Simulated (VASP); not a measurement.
# Cr (P6_3/mmc) in VASP: a series of runs, part 2 of 2

VASP 6.6.1. Earlier steps stand in the parts before.

## (4) Single point, PBEsol, collinear spin, ferromagnetic start

This run uses another cell than the first one, of 11.47 Å³/atom.

INCAR

```
PREC = Accurate
ENCUT = 520
EDIFF = 1E-7
ISMEAR = 0
SIGMA = 0.1
LREAL = False
LASPH = True
NELM = 150
ALGO = Normal
ISIF = 2
LWAVE = False
LCHARG = True
ISPIN = 2
MAGMOM = 0.95 0.95
LORBIT = 11
LMAXMIX = 4
GGA = PS
LELF = True
LVHAR = True
NBANDS = 23
```

KPOINTS

```
regular mesh
0
Gamma
  12 12 4
```

POSCAR

```
Cr
1.0
    2.4524508165      0.0000000000      0.0000000000
   -1.2262254083      2.1238847087      0.0000000000
    0.0000000000      0.0000000000      4.4041825914
Cr
2
Direct
    0.3333333333      0.6666666667      0.2500000000
    0.6666666667      0.3333333333      0.7500000000
```

Potentials or basis: VASP PAW PBE potentials, release 64 (Cr_pv).

Run with:

```sh
$ cat potpaw_PBE.64/Cr_pv/POTCAR > POTCAR
$ mpirun -np 1 vasp_std > vasp.out
```

OUTCAR:

```text
PREC = Accurate
   ENCUT = 520
   EDIFF = 1E-7
   ISMEAR = 0
   LREAL = False
   LASPH = True
   NELM = 150
   ISIF = 2
   ISPIN = 2
   LORBIT = 11
   GGA = PS

 ion  position               nearest neighbor table
   1  0.333  0.667  0.250-   2 2.62   2 2.62   2 2.62   2 2.62   2 2.62   2 2.62
   2  0.667  0.333  0.750-   1 2.62   1 2.62   1 2.62   1 2.62   1 2.62   1 2.62

  LATTYP: Found a hexagonal cell.
 ALAT       =     2.4524508165
 C/A-ratio  =     1.7958291199

  Lattice vectors:

 A1 = (   2.4524508165,   0.0000000000,   0.0000000000)
 A2 = (  -1.2262254083,   2.1238847087,   0.0000000000)
 A3 = (   0.0000000000,   0.0000000000,   4.4041825914)

Analysis of symmetry for initial positions (statically):
=====================================================================
 Subroutine PRICEL returns:
 Original cell was already a primitive cell.

 Routine SETGRP: Setting up the symmetry group for a
 hexagonal supercell.

 Subroutine GETGRP returns: Found 24 space group operations
 (whereof 12 operations were pure point group operations)
 out of a pool of 24 trial point group operations.

The static configuration has the point symmetry D_3d.
 The point group associated with its full space group is D_6h.

Analysis of symmetry for dynamics (positions and initial velocities):
=====================================================================
 Subroutine PRICEL returns:
 Original cell was already a primitive cell.

 Routine SETGRP: Setting up the symmetry group for a
 hexagonal supercell.

 Subroutine GETGRP returns: Found 24 space group operations
 (whereof 12 operations were pure point group operations)
 out of a pool of 24 trial point group operations.

The dynamic configuration has the point symmetry D_3d.
 The point group associated with its full space group is D_6h.

Analysis of structural, dynamic, and magnetic symmetry:
=====================================================================
 Subroutine PRICEL returns:
 Original cell was already a primitive cell.

 Routine SETGRP: Setting up the symmetry group for a
[... 152 lines left out ...]
  ---------------------------------------------------
  free energy    TOTEN  =       -19.66226543 eV

  energy without entropy =      -19.64685089  energy(sigma->0) =      -19.65455816

 E-fermi :  10.7927     XC(G=0): -13.8503

 val. band max:       10.7791945577   @ k =   0.0833   0.0000   0.2500
 cond. band min:      10.8304401126   @ k =   0.3333   0.0000   0.5000
 fundamental gap:      0.0512455550
 Fermi energy:        10.7927325155

 spin component 1

 k-point     1 :       0.0000    0.0000    0.0000
  band No.  band energies     occupation
      1     -32.3843      1.00000
      2     -31.6271      1.00000
      3     -31.4480      1.00000
      4     -31.4480      1.00000
      5     -31.3774      1.00000
      6     -31.3774      1.00000
[... 613 lines left out ...]
     22      23.9408      0.00000
     23      26.8423      0.00000

 [... further k-points ...]

 spin component 2

 k-point     1 :       0.0000    0.0000    0.0000
  band No.  band energies     occupation
      1     -32.3843      1.00000
      2     -31.6271      1.00000
      3     -31.4480      1.00000
      4     -31.4480      1.00000
      5     -31.3774      1.00000
      6     -31.3774      1.00000
[... 613 lines left out ...]
     22      23.9408      0.00000
     23      26.8423      0.00000

 [... further k-points ...]

------------------------ aborting loop because EDIFF is reached ----------------------------------------

  FORCE on cell =-STRESS in cart. coord.  units (eV):
  Direction    XX          YY          ZZ          XY          YZ          ZX
  --------------------------------------------------------------------------------------
  -------------------------------------------------------------------------------------
  Total       -0.0701273     -0.0701273     -0.0691963      0.0000000      0.0000000     -0.0000000
  in kB       -4.8978015     -4.8978015     -4.8327790      0.0000000      0.0000000     -0.0000000
  external PRESSURE =      -4.8761273 kB  Pullay stress =       0.0000000 kB

 VOLUME and BASIS-vectors are now :
 -----------------------------------------------------------------------------
  energy-cutoff  :      520.00
  volume of cell :       22.94
      direct lattice vectors                 reciprocal lattice vectors
     2.452450816  0.000000000  0.000000000     0.407755374  0.235417675  0.000000000
    -1.226225408  2.123884709  0.000000000     0.000000000  0.470835350  0.000000000
     0.000000000  0.000000000  4.404182591     0.000000000  0.000000000  0.227056890

 POSITION                                       TOTAL-FORCE (eV/Angst)
 -----------------------------------------------------------------------------------
     -0.00000      1.41592      1.10105         0.000000      0.000000      0.000000
      1.22623      0.70796      3.30314        -0.000000      0.000000      0.000000
 -----------------------------------------------------------------------------------
    total drift:                               -0.000000      0.000000     -0.000000

  FREE ENERGIE OF THE ION-ELECTRON SYSTEM (eV)
  ---------------------------------------------------
  free  energy   TOTEN  =       -19.6622654255 eV

  energy  without entropy=      -19.6468508915  energy(sigma->0) =      -19.65455816

 total charge

# of ion       s       p       d       tot
------------------------------------------
    1        0.443   6.393   4.265  11.102
    2        0.443   6.393   4.265  11.102
--------------------------------------------------
tot          0.887  12.787   8.531  22.204

 magnetization (x)

# of ion       s       p       d       tot
------------------------------------------
    1        0.000   0.000   0.000   0.000
    2        0.000   0.000   0.000   0.000
--------------------------------------------------
tot          0.000   0.000   0.000   0.000
```

OSZICAR:

```text
N       E                     dE             d eps       ncg     rms          rms(c)
DAV:   1     0.239355599809E+03    0.23936E+03   -0.13555E+04  5276   0.129E+03
DAV:   2    -0.149008084869E+02   -0.25426E+03   -0.24528E+03  5356   0.381E+02
DAV:   3    -0.227673538920E+02   -0.78665E+01   -0.78052E+01  6651   0.786E+01
DAV:   4    -0.228343180807E+02   -0.66964E-01   -0.66890E-01  5588   0.737E+00
DAV:   5    -0.228351543440E+02   -0.83626E-03   -0.83618E-03  5636   0.775E-01    0.199E+01
DAV:   6    -0.196880311435E+02    0.31471E+01   -0.10539E+01  5839   0.375E+01    0.334E+00
DAV:   7    -0.196827708299E+02    0.52603E-02   -0.23932E-01  5545   0.463E+00    0.191E+00
DAV:   8    -0.196706982911E+02    0.12073E-01   -0.36689E-03  5930   0.586E-01    0.984E-01
DAV:   9    -0.196622364421E+02    0.84618E-02   -0.34049E-03  5657   0.584E-01    0.174E-01
DAV:  10    -0.196622441903E+02   -0.77483E-05   -0.53240E-04  5713   0.209E-01    0.548E-02
DAV:  11    -0.196622659895E+02   -0.21799E-04   -0.28891E-05  5685   0.523E-02    0.205E-02
DAV:  12    -0.196622673027E+02   -0.13132E-05   -0.22291E-06  6077   0.124E-02    0.863E-03
DAV:  13    -0.196622661191E+02    0.11836E-05   -0.51468E-07  5587   0.624E-03    0.331E-03
DAV:  14    -0.196622655900E+02    0.52913E-06   -0.97018E-08  3560   0.299E-03    0.629E-04
DAV:  15    -0.196622654448E+02    0.14516E-06   -0.94655E-09  2713   0.905E-04    0.189E-04
DAV:  16    -0.196622654255E+02    0.19315E-07   -0.81152E-10  2699   0.310E-04
   1 F= -.19662265E+02 E0= -.19654558E+02  d E =-.154145E-01  mag=     0.0000
```

stdout:

```text
POSCAR found type information on POSCAR Cr
 POSCAR found :  1 types and       2 ions
 scaLAPACK will be used
 -----------------------------------------------------------------------------
|                                                                             |
|                                                                             |
|     You enforced a specific xc type in the INCAR file but a different       |
|     I HOPE YOU KNOW WHAT YOU ARE DOING!                                     |
|                                                                             |
 -----------------------------------------------------------------------------

 LDA part: xc-table for (Slater+PW92), standard interpolation
 POSCAR, INCAR and KPOINTS ok, starting setup
 FFT: planning ... GRIDC
 FFT: planning ... GRID_SOFT
 FFT: planning ... GRID
 WAVECAR not read
 entering main loop
```

Run time: 1.8 min. Hardware: 1 thread of Intel Xeon 8259CL, shared host; peak memory 0.17 GiB.

What came out:

- Free energy: -19.6623 eV
- Pressure: -0.5 GPa
- Band gap on the k mesh: zero (filled and empty bands overlap)
- Net moment: 0.00 μB per cell
- Valence electrons inside the program's atomic spheres: Cr 11.10

Caveat: an empty level that is flat over the whole mesh can mark a ghost state of the potentials, or a narrow d or f band; the moments typed at the start vanished in this run; the PAW data sets were made with another functional, which shifts forces and pressure a little.

## (5) Single point, PBEsol (11.14 Å³/atom)

This run uses another cell than the first one, of 11.14 Å³/atom.

INCAR

```
SYSTEM = Cr
PREC = Accurate
ENCUT = 520
EDIFF = 1E-7
ISMEAR = 0
SIGMA = 0.1
LREAL = .FALSE.
LASPH = .TRUE.
NELM = 60
ALGO = Normal
ISIF = 2
LWAVE = .FALSE.
LCHARG = .FALSE.
GGA = PS
NBANDS = 19
```

KPOINTS

```
regular mesh
0
G
  18 18 10
  0 0 0
```

POSCAR

```
Cr
1.0
    2.4327841008      0.0000000000      0.0000000000
   -1.2163920504      2.1068528332      0.0000000000
    0.0000000000      0.0000000000      4.3462762734
Cr
2
Direct
    0.3333333333      0.6666666667      0.2500000000
    0.6666666667      0.3333333333      0.7500000000
```

Run with:

```sh
$ cat potpaw_PBE.64/Cr_pv/POTCAR > POTCAR
$ mpirun -np 1 vasp_std > vasp.out
```

Wall time 100 s (1 thread of Intel Xeon 8259CL, shared host); peak memory 0.19 GiB.

The run converged. Its results:

| Item | Value |
| --- | --- |
| Free energy | -19.6398 eV |
| Pressure | 7.8 GPa |
| Band gap on the k mesh | zero (bands 12 and 13 overlap by 1.39 eV) |

Stress tensor (GPa, compression positive):
```
7.80 0.00 0.00
0.00 7.80 0.00
0.00 0.00 7.93
```

Levels at points of the mesh, in eV from the Fermi level:
```tsv
k point	band 9	band 10	band 11	band 12	band 13	band 14	band 15	band 16
(0.00, 0.00, 0.00)	-1.32	-0.41	-0.41	-0.15	-0.04	-0.04	1.14	1.14
(0.50, 0.00, 0.00)	-3.70	-1.04	-0.56	-0.29	-0.21	2.51	3.09	3.23
(0.00, 0.00, 0.50)	-1.73	-1.73	-0.38	-0.38	-0.38	-0.38	1.95	1.95
(0.50, 0.00, 0.50)	-2.71	-2.71	0.99	0.99	1.43	1.43	3.17	3.17
```

Caveat: the cell stands under pressure; the PAW data sets were made with another functional, which shifts forces and pressure a little; the run has no spin polarisation. Spin polarisation is off, so any magnetic state and its effect on volume and gap are missing.

## (6) The runs side by side

| spin | cell | k mesh | gap on the mesh (eV) | pressure (GPa) |
| --- | --- | --- | --- | --- |
| off | a = 2.385, b = 2.385, c = 4.241 Å, angles 90.0, 90.0, 120.0°, 2 atoms | 18 × 18 × 10 | none | 29.1 |
| off | a = 2.409, b = 2.409, c = 4.294 Å, angles 90.0, 90.0, 120.0°, 2 atoms | 18 × 18 × 10 | none | 17.6 |
| collinear, ferromagnetic start | a = 2.452, b = 2.452, c = 4.404 Å, angles 90.0, 90.0, 120.0°, 2 atoms | 12 × 12 × 4 | none | -0.5 |
| off | a = 2.433, b = 2.433, c = 4.346 Å, angles 90.0, 90.0, 120.0°, 2 atoms | 18 × 18 × 10 | none | 7.8 |

Alike in all rows: task single point; level PBEsol; potentials or basis VASP PAW PBE potentials, release 64 (Cr_pv); cutoff (eV) 520; smearing gaussian 0.1 eV.

Caveats: the PAW data sets were made with another functional, which shifts forces and pressure a little; the cell stands under pressure (at least some runs); an empty level that is flat over the whole mesh can mark a ghost state of the potentials, or a narrow d or f band (at least some runs); the moments typed at the start vanished in this run (at least some runs).

Total energies depend on the potentials used, so only differences within one code and one set of settings carry meaning.

The gap in the log of VASP goes by the Fermi energy; the results here count the filled bands.